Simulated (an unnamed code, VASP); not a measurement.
Sb: VASP beside the unnamed code

```
Sb
1.0
     2.14560    1.23876    3.65874
    -2.14560    1.23876    3.65874
     0.00000   -2.47753    3.65874
Sb
2
Direct
  0.23594 0.23594 0.23594
  0.76406 0.76406 0.76406
```

Alike in both runs: task single point; functional LDA; k mesh 9 × 9 × 9; occupations methfessel-paxton of order 1, width 0.03 eV; no spin polarisation.

|  | VASP | unnamed code |
| --- | --- | --- |
| version | VASP 6.6.1 | unnamed code |
| potentials or method | VASP PAW LDA potentials, release 64 (Sb), cutoff 520 eV | plane waves (420 eV) with PAW, scalar-relativistic |
| valence electrons in the cell | 10 | 30 |

The unnamed code gave:

```
pressure (GPa)                                                : 0.1
traceless stress, the component that is largest in VASP (GPa) : -0.05
```

Problem. What did VASP give for the same quantities?

Solution. Pressure (GPa): 0.4; traceless stress, the component that is largest in VASP (GPa): -0.10.

LDA's correlation is that of Perdew and Zunger in VASP and of Perdew and Wang (1992) in the unnamed code. VASP's potentials hold 10 valence electrons a cell and the unnamed code's 30, so a difference there can come from the potentials and not from the codes.

Neither program's run includes spin-orbit coupling.

Time and hardware:

- unnamed code: 4.8 s of wall time on 2 threads of an Intel Xeon Platinum 8259CL (Skylake/Cascade Lake), started by `dft run input.yaml --threads 2 --pin off --max-ram 5120MiB --backend cpu --events-out ev --progress --plain --runs-dir out`.

Each time is that of a single run on a host shared with other jobs, which can slow it. A time includes anything else that the run computed. The unnamed code was a development build. These times show the scale of the cost.
